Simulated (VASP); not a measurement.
# C (P6_3/mmc) in VASP: further runs

C is run at these levels: PBE, LDA; tasks: single point.

All numbers are computed with VASP 6.6.1; they aren't measurements. Logs are shortened: lines on timing, memory, paths and dates and some standing lists are left out, and cuts for length are marked.

### Step 1. The cell of the first run

It takes space group P6_3/mmc (No. 194, hexagonal). Conventional cell: a = 2.522 Å, b = 2.522 Å, c = 12.356 Å, α = 90.00°, β = 90.00°, γ = 120.00°. C (site symmetry 3m) has 4 C at 1.54 Å within 2.1 Å. Within 2.1 Å of C (site symmetry 3m) lie 4 C at 1.54 Å. C (site symmetry 3m) has 4 C at 1.54 Å within 2.1 Å.

### Step 2. Single point, PBE

File INCAR:

```
SYSTEM = C
PREC     = Accurate       ! precision mode
ENCUT    = 600            ! plane-wave cutoff, eV
EDIFF    = 1E-6           ! SCF threshold, eV
ISMEAR   = -1             ! smearing method
SIGMA    = 0.02           ! smearing width, eV
LREAL    = .False.        ! projectors in reciprocal space
LASPH    = .True.         ! aspherical terms in the spheres
NELM     = 120            ! most SCF steps
ALGO     = Normal         ! electronic algorithm
ISIF     = 2              ! what is computed and relaxed
LWAVE    = .False.        ! write WAVECAR
LCHARG   = .False.        ! write CHGCAR
GGA      = PE             ! functional
NBANDS   = 36             ! bands
GGA_COMPAT= .False.
```

File KPOINTS:

```
regular mesh
0
Gamma
  12 12 2
  0 0 0
```

File POSCAR:

```
C
1.0
    2.5221000000      0.0000000000      0.0000000000
   -1.2610500000      2.1842026709      0.0000000000
    0.0000000000      0.0000000000     12.3557000000
C
12
Direct
    0.6666666667      0.3333333333      0.3541700000
    0.3333333333      0.6666666667      0.8541700000
    0.6666666667      0.3333333333      0.1458300000
    0.3333333333      0.6666666667      0.6458300000
    0.6666666667      0.3333333333      0.4791700000
    0.3333333333      0.6666666667      0.9791700000
    0.6666666667      0.3333333333      0.0208300000
    0.3333333333      0.6666666667      0.5208300000
    0.0000000000      0.0000000000      0.8125000000
    0.0000000000      0.0000000000      0.3125000000
    0.0000000000      0.0000000000      0.6875000000
    0.0000000000      0.0000000000      0.1875000000
```

Potentials or basis: VASP PAW PBE potentials, release 64 (C).

Run with:

```
> cat potpaw_PBE.64/C/POTCAR > POTCAR
> mpirun -np 1 vasp_std > vasp.out
```

OUTCAR:

```text
SYSTEM = C
   PREC = Accurate
   ENCUT = 600
   EDIFF = 1E-6
   ISMEAR = -1
   LREAL = .False.
   LASPH = .True.
   NELM = 120
   ISIF = 2
   GGA = PE

 ion  position               nearest neighbor table
   1  0.667  0.333  0.354-   5 1.54  10 1.54  10 1.54  10 1.54
   2  0.333  0.667  0.854-   6 1.54   9 1.54   9 1.54   9 1.54
   3  0.667  0.333  0.146-   7 1.54  12 1.54  12 1.54  12 1.54
   4  0.333  0.667  0.646-   8 1.54  11 1.54  11 1.54  11 1.54
   5  0.667  0.333  0.479-   8 1.54   8 1.54   8 1.54   1 1.54
   6  0.333  0.667  0.979-   7 1.54   7 1.54   7 1.54   2 1.54
   7  0.667  0.333  0.021-   6 1.54   6 1.54   6 1.54   3 1.54
   8  0.333  0.667  0.521-   5 1.54   5 1.54   5 1.54   4 1.54
   9  0.000  0.000  0.812-  11 1.54   2 1.54   2 1.54   2 1.54
  10  0.000  0.000  0.312-  12 1.54   1 1.54   1 1.54   1 1.54
  11  0.000  0.000  0.688-   9 1.54   4 1.54   4 1.54   4 1.54
  12  0.000  0.000  0.188-  10 1.54   3 1.54   3 1.54   3 1.54

  LATTYP: Found a hexagonal cell.
 ALAT       =     2.5221000000
 C/A-ratio  =     4.8989730780

  Lattice vectors:

 A1 = (   2.5221000000,   0.0000000000,   0.0000000000)
 A2 = (  -1.2610500000,   2.1842026709,   0.0000000000)
 A3 = (   0.0000000000,   0.0000000000,  12.3557000000)

Analysis of symmetry for initial positions (statically):
=====================================================================
 Subroutine PRICEL returns:
 Original cell was already a primitive cell.

 Routine SETGRP: Setting up the symmetry group for a
 hexagonal supercell.

 Subroutine GETGRP returns: Found 24 space group operations
 (whereof 12 operations were pure point group operations)
 out of a pool of 24 trial point group operations.

The static configuration has the point symmetry D_3d.
 The point group associated with its full space group is D_6h.

Analysis of symmetry for dynamics (positions and initial velocities):
=====================================================================
 Subroutine PRICEL returns:
 Original cell was already a primitive cell.

 Routine SETGRP: Setting up the symmetry group for a
 hexagonal supercell.

 Subroutine GETGRP returns: Found 24 space group operations
 (whereof 12 operations were pure point group operations)
 out of a pool of 24 trial point group operations.

The dynamic configuration has the point symmetry D_3d.
 The point group associated with its full space group is D_6h.

 Subroutine INISYM returns: Found 24 space group operations
 (whereof 12 operations are pure point group operations),
 and found     1 'primitive' translations

----------------------------------------------------------------------------------------

                                     Primitive cell

  volume of cell :      68.0648

  direct lattice vectors                    reciprocal lattice vectors
     2.522100000  0.000000000  0.000000000     0.396494984  0.228916486  0.000000000
    -1.261050000  2.184202671  0.000000000     0.000000000  0.457832972  0.000000000
     0.000000000  0.000000000 12.355700000     0.000000000  0.000000000  0.080934306

  length of vectors
     2.522100000  2.522100000 12.355700000     0.457832972  0.457832972  0.080934306

  position of ions in fractional coordinates (direct lattice)
     0.666666667  0.333333333  0.354170000
     0.333333333  0.666666667  0.854170000
     0.666666667  0.333333333  0.145830000
     0.333333333  0.666666667  0.645830000
     0.666666667  0.333333333  0.479170000
     0.333333333  0.666666667  0.979170000
     0.666666667  0.333333333  0.020830000
     0.333333333  0.666666667  0.520830000
     0.000000000  0.000000000  0.812500000
     0.000000000  0.000000000  0.312500000
     0.000000000  0.000000000  0.687500000
     0.000000000  0.000000000  0.187500000

  ion indices of the primitive-cell ions
   primitive index   ion index
                 1           1
                 2           2
                 3           3
                 4           4
                 5           5
                 6           6
                 7           7
                 8           8
                 9           9
                10          10
                11          11
                12          12

----------------------------------------------------------------------------------------

 KPOINTS: regular mesh

Automatic generation of k-mesh.
 Grid dimensions read from file:
 generate k-points for:   12   12    2

 Generating k-lattice:

  Cartesian coordinates                     Fractional coordinates (reciprocal lattice)
     0.033041249  0.019076374  0.000000000     0.083333333  0.000000000  0.000000000
     0.000000000  0.038152748  0.000000000     0.000000000  0.083333333  0.000000000
     0.000000000  0.000000000  0.040467153     0.000000000  0.000000000  0.500000000

  Length of vectors
     0.038152748  0.038152748  0.040467153

  Shift w.r.t. Gamma in fractional coordinates (k-lattice)
     0.000000000  0.000000000  0.000000000

 Subroutine IBZKPT returns following result:
 ===========================================

 Found     38 irreducible k-points:

 Following reciprocal coordinates:
            Coordinates               Weight
  0.000000  0.000000  0.000000      1.000000
  0.083333 -0.000000  0.000000      6.000000
  0.166667 -0.000000  0.000000      6.000000
  0.250000  0.000000  0.000000      6.000000
  0.333333  0.000000  0.000000      6.000000
  0.416667  0.000000  0.000000      6.000000
[... 16 lines left out ...]
  0.250000  0.000000  0.500000      6.000000
  0.333333  0.000000  0.500000      6.000000
 [... further k-points ...]
   k-points           NKPTS =     38   k-points in BZ     NKDIM =     38   number of bands    NBANDS=     36
   number of dos      NEDOS =    301   number of ions     NIONS =     12
   total plane-waves  NPLWV =  40000
   dimension x,y,z NGX =    20 NGY =   20 NGZ =  100
   dimension x,y,z NGXF=    40 NGYF=   40 NGZF=  200
   ions per type =              12
   NGX,Y,Z   is equivalent  to a cutoff of  13.18, 13.18, 13.45 a.u.
   NGXF,Y,Z  is equivalent  to a cutoff of  26.37, 26.37, 26.91 a.u.
 SYSTEM =  C
   PREC   = accura    normal or accurate (medium, high low for compatibility)
   ISTART =      0    job   : 0-new  1-cont  2-samecut
   ICHARG =      2    charge: 1-file 2-atom 10-const
   ISPIN  =      1    spin polarized calculation?
   LNONCOLLINEAR =      F non collinear calculations
   LSORBIT =      F    spin-orbit coupling
   LASPH  =      T    aspherical Exc in radial PAW
   ENCUT  =  600.0 eV  44.10 Ry    6.64 a.u.   5.04  5.04 24.68*2*pi/ulx,y,z
   NELM   =    120;   NELMIN=  2; NELMDL= -5     # of ELM steps
   EDIFF  = 0.1E-05   stopping-criterion for ELM
   LREAL  =      F    real-space projection
   EDIFFG = 0.1E-04   stopping-criterion for IOM
   NSW    =      0    number of steps for IOM
   IBRION =     -1    ionic relax: 0-MD 1-quasi-New 2-CG
   NFREE  =      0    steps in history (QN), initial steepest desc. (CG)
   ISIF   =      2    stress and relaxation
   ISYM   =      2    0-nonsym 1-usesym 2-fastsym
   POTIM  = 0.5000    time-step for ionic-motion
   TEBEG  =    0.0;   TEEND  =   0.0 temperature during run
   PSTRESS=    0.0 pullay stress
   NELECT =      48.0000    total number of electrons
   NUPDOWN=      -1.0000    fix difference up-down
   EMIN   =  10.00;   EMAX   =-10.00  energy-range for DOS
   EFERMI =   0.00;   METHOD = LEGACY
   ISMEAR =    -1;   SIGMA  =   0.02  broadening in eV -4-tet -1-fermi 0-gaus
   EFERMI_NEDOS =   21; number of points for ismear=-14 and -15
   IALGO  =     38    algorithm
   IMIX   =      4    mixing-type and parameters
     AMIX     =   0.40;   BMIX     =  1.00
     AMIX_MAG =   1.60;   BMIX_MAG =  1.00
  volume/ion in A,a.u.               =       5.67        38.28
  Fermi-wavevector in a.u.,A,eV,Ry     =   1.457184  2.753678 28.890408  2.123385
  Thomas-Fermi vector in A             =   2.574015
   LORBIT       =      0    0 simple, 1 ext, 2 COOP (PROOUT), +10 PAW based schemes
   GGA     = PE    functional components
   LHFCALC =     F    Hartree Fock is set to
   AEXX    =    0.0000 exact exchange contribution
   IVDW    =     0    specifies the selected vdW correction
   LEPSILON=     F    determine dielectric tensor
   LRPA    =     F    only Hartree local field effects (RPA)
 non-spin polarized calculation
  energy-cutoff  :      600.00
  volume of cell :       68.06
 maximum number of plane-waves:      2302
   NGX = 11   NGY = 11   NGZ = 49

 number of electron      48.0000000 magnetization

 Free energy of the ion-electron system (eV)
  ---------------------------------------------------
  ext. energy  EPLUGINS =         0.00000000
  ---------------------------------------------------
  free energy    TOTEN  =      -109.05080828 eV

  energy without entropy =     -109.05080828  energy(sigma->0) =     -109.05080828

 E-fermi :  10.2481     XC(G=0): -13.2488

 val. band max:        9.8211614084   @ k =   0.0000   0.0000   0.0000
 cond. band min:      14.2015420965   @ k =   0.3333   0.0000   0.0000
 fundamental gap:      4.3803806881
 Fermi energy:        10.2481248203

 k-point     1 :       0.0000    0.0000    0.0000
  band No.  band energies     occupation
      1     -11.7573      2.00000
      2     -11.0120      2.00000
      3     -10.9666      2.00000
      4      -8.7471      2.00000
      5      -8.7245      2.00000
      6      -5.9589      2.00000
[... 28 lines left out ...]
     35      17.7470      0.00000
     36      17.7470      0.00000

 k-point     2 :       0.0833   -0.0000    0.0000
  band No.  band energies     occupation
      1     -11.5867      2.00000
      2     -10.8428      2.00000
      3     -10.7969      2.00000
      4      -8.5828      2.00000
      5      -8.5595      2.00000
      6      -5.8071      2.00000
[... 28 lines left out ...]
     35      18.2496      0.00000
     36      18.3305      0.00000
[... 817 lines left out ...]
     35      19.5459      0.00000
     36      19.5463      0.00000

 k-point    24 :       0.3333    0.0000    0.5000
  band No.  band energies     occupation
      1      -8.8859      2.00000
      2      -8.8859      2.00000
      3      -7.4159      2.00000
      4      -7.4159      2.00000
      5      -4.6997      2.00000
      6      -4.6997      2.00000
[... 28 lines left out ...]
     35      19.1791      0.00000
     36      19.1791      0.00000

 [... further k-points ...]
[... 5 lines left out ...]
  --------------------------------------------------------------------------------------
  -------------------------------------------------------------------------------------
  Total       -0.2779333     -0.2779333      3.1966594      0.0000000      0.0000000      0.0000000
  in kB       -6.5422722     -6.5422722     75.2461618      0.0000000      0.0000000      0.0000000
  external PRESSURE =      20.7205391 kB  Pullay stress =       0.0000000 kB

 VOLUME and BASIS-vectors are now :
 -----------------------------------------------------------------------------
  energy-cutoff  :      600.00
  volume of cell :       68.06
      direct lattice vectors                 reciprocal lattice vectors
     2.522100000  0.000000000  0.000000000     0.396494984  0.228916486  0.000000000
    -1.261050000  2.184202671  0.000000000     0.000000000  0.457832972  0.000000000
     0.000000000  0.000000000 12.355700000     0.000000000  0.000000000  0.080934306

 POSITION                                       TOTAL-FORCE (eV/Angst)
 -----------------------------------------------------------------------------------
      1.26105      0.72807      4.37602        -0.000000      0.000000      0.309605
     -0.00000      1.45614     10.55387        -0.000000     -0.000000      0.309605
      1.26105      0.72807      1.80183        -0.000000      0.000000     -0.309605
     -0.00000      1.45614      7.97968         0.000000     -0.000000     -0.309605
      1.26105      0.72807      5.92048        -0.000000     -0.000000     -0.026752
     -0.00000      1.45614     12.09833        -0.000000      0.000000     -0.026752
      1.26105      0.72807      0.25737         0.000000     -0.000000      0.026752
     -0.00000      1.45614      6.43522         0.000000      0.000000      0.026752
      0.00000      0.00000     10.03901         0.000000     -0.000000      0.331906
      0.00000      0.00000      3.86116         0.000000      0.000000      0.331906
      0.00000      0.00000      8.49454         0.000000      0.000000     -0.331906
      0.00000      0.00000      2.31669         0.000000     -0.000000     -0.331906
 -----------------------------------------------------------------------------------
    total drift:                               -0.000000      0.000000      0.000000

  FREE ENERGIE OF THE ION-ELECTRON SYSTEM (eV)
  ---------------------------------------------------
  free  energy   TOTEN  =      -109.0508082766 eV

  energy  without entropy=     -109.0508082766  energy(sigma->0) =     -109.05080828
```

Run time: 1.7 min. Hardware: 1 thread of Intel Xeon 8481C, shared host; peak memory 0.23 GiB.

What came out:

```yaml
Free_energy: -109.0508 eV
Pressure: 2.1 GPa
Largest_force: 0.332 eV/Å
Band_gap_on_the_k_mesh: 4.38 eV (least direct gap 5.30 eV)
```

Forces in eV/Å, atoms in the order of the input:
```
C    0.000  0.000  0.310
C    0.000  0.000  0.310
C    0.000  0.000 -0.310
C    0.000  0.000 -0.310
C    0.000  0.000 -0.027
C    0.000  0.000 -0.027
C    0.000  0.000  0.027
C    0.000  0.000  0.027
C    0.000  0.000  0.332
C    0.000  0.000  0.332
C    0.000  0.000 -0.332
C    0.000  0.000 -0.332
```

Stress tensor (GPa, compression positive):
```
-0.65  0.00  0.00
 0.00 -0.65  0.00
 0.00  0.00  7.52
```

Caveat: the stress differs along the axes, from -1 to 8 GPa.

### Step 3. Single point, LDA

This run uses another cell than the first one, of 5.51 Å³/atom.

File INCAR:

```
  ALGO = Normal
  EDIFF = 1E-6
  ENCUT = 1300
  GGA_COMPAT = False
  ISIF = 2
  ISMEAR = -1
  LASPH = True
  LCHARG = True
  LELF = True
  LREAL = False
  LVHAR = True
  LWAVE = False
  NBANDS = 36
  NELM = 120
  PREC = Accurate
  SIGMA = 0.05
```

File KPOINTS:

```
k-points
0
Gamma
  12 12 3
```

File POSCAR:

```
C
1.0
    2.4922841890      0.0000000000      0.0000000000
   -1.2461420945      2.1583814211      0.0000000000
    0.0000000000      0.0000000000     12.2930829658
C
12
Direct
    0.6666666667      0.3333333333      0.3549391847
    0.3333333333      0.6666666667      0.8549391847
    0.6666666667      0.3333333333      0.1450608153
    0.3333333333      0.6666666667      0.6450608153
    0.6666666667      0.3333333333      0.4792314227
    0.3333333333      0.6666666667      0.9792314227
    0.6666666667      0.3333333333      0.0207685773
    0.3333333333      0.6666666667      0.5207685773
    0.0000000000      0.0000000000      0.8131402249
    0.0000000000      0.0000000000      0.3131402249
    0.0000000000      0.0000000000      0.6868597751
    0.0000000000      0.0000000000      0.1868597751
```

Potentials or basis: VASP PAW LDA potentials, release 64 (C_h).

Run with:

```
> cat potpaw_LDA.64/C_h/POTCAR > POTCAR
> mpirun -np 1 vasp_std > vasp.out
```

OUTCAR:

```text
EDIFF = 1E-6
   ENCUT = 1300
   ISIF = 2
   ISMEAR = -1
   LASPH = True
   LREAL = False
   NELM = 120
   PREC = Accurate

 ion  position               nearest neighbor table
   1  0.667  0.333  0.355-
   2  0.333  0.667  0.855-
   3  0.667  0.333  0.145-
   4  0.333  0.667  0.645-
   5  0.667  0.333  0.479-
   6  0.333  0.667  0.979-
   7  0.667  0.333  0.021-
   8  0.333  0.667  0.521-
   9  0.000  0.000  0.813-
  10  0.000  0.000  0.313-
[... 1162 lines left out ...]
  external PRESSURE =       9.0903024 kB  Pullay stress =       0.0000000 kB

 VOLUME and BASIS-vectors are now :
 -----------------------------------------------------------------------------
  energy-cutoff  :     1300.00
  volume of cell :       66.13
      direct lattice vectors                 reciprocal lattice vectors
     2.492284189  0.000000000  0.000000000     0.401238352  0.231655070  0.000000000
    -1.246142094  2.158381421  0.000000000     0.000000000  0.463310141  0.000000000
     0.000000000  0.000000000 12.293082966     0.000000000  0.000000000  0.081346559

 POSITION                                       TOTAL-FORCE (eV/Angst)
 -----------------------------------------------------------------------------------
      1.24614      0.71946      4.36330         0.000000     -0.000000     -0.001577
     -0.00000      1.43892     10.50984        -0.000000     -0.000000     -0.001577
      1.24614      0.71946      1.78324         0.000000      0.000000      0.001577
     -0.00000      1.43892      7.92979        -0.000000      0.000000      0.001577
      1.24614      0.71946      5.89123         0.000000     -0.000000      0.000014
     -0.00000      1.43892     12.03777         0.000000     -0.000000      0.000014
      1.24614      0.71946      0.25531        -0.000000      0.000000     -0.000014
     -0.00000      1.43892      6.40185        -0.000000      0.000000     -0.000014
      0.00000      0.00000      9.99600        -0.000000      0.000000     -0.000687
      0.00000      0.00000      3.84946         0.000000     -0.000000     -0.000687
      0.00000      0.00000      8.44362        -0.000000      0.000000      0.000687
      0.00000      0.00000      2.29708         0.000000     -0.000000      0.000687
 -----------------------------------------------------------------------------------
    total drift:                                0.000000      0.000000      0.000000

  FREE ENERGIE OF THE ION-ELECTRON SYSTEM (eV)
  ---------------------------------------------------
  free  energy   TOTEN  =      -121.5345384432 eV

  energy  without entropy=     -121.5345384432  energy(sigma->0) =     -121.53453844
```

OSZICAR:

```text
N       E                     dE             d eps       ncg     rms          rms(c)
DAV:   1     0.260566082667E+03    0.26057E+03   -0.44818E+04  2736   0.273E+03
DAV:   2    -0.103198341463E+03   -0.36376E+03   -0.33863E+03  3568   0.375E+02
DAV:   3    -0.126034605197E+03   -0.22836E+02   -0.22576E+02  3556   0.841E+01
DAV:   4    -0.126496858118E+03   -0.46225E+00   -0.45977E+00  3736   0.116E+01
DAV:   5    -0.126508880218E+03   -0.12022E-01   -0.12006E-01  3560   0.187E+00    0.124E+01
DAV:   6    -0.122833837674E+03    0.36750E+01   -0.25014E+00  3396   0.739E+00    0.667E+00
DAV:   7    -0.121532760583E+03    0.13011E+01   -0.28836E+00  3380   0.793E+00    0.879E-01
DAV:   8    -0.121534505981E+03   -0.17454E-02   -0.83377E-02  3564   0.171E+00    0.112E-01
DAV:   9    -0.121534512250E+03   -0.62690E-05   -0.25448E-03  3468   0.276E-01    0.395E-02
DAV:  10    -0.121534538036E+03   -0.25786E-04   -0.18135E-04  3560   0.729E-02    0.151E-02
DAV:  11    -0.121534538201E+03   -0.16437E-06   -0.14799E-05  3460   0.206E-02    0.359E-03
DAV:  12    -0.121534538443E+03   -0.24268E-06   -0.78821E-07  2680   0.531E-03
   1 F= -.12153454E+03 E0= -.12153454E+03  d E =-.109181E-10
```

Wall time 2.5 min (1 thread of AMD EPYC 9R45 (Zen 5), shared host); peak memory 0.38 GiB.

What came out:

| Property | Result |
| --- | --- |
| Free energy | -121.5345 eV |
| Pressure | 0.9 GPa |
| Band gap on the k mesh | 4.50 eV (least direct gap 5.41 eV) |

A k mesh can miss the band edges.
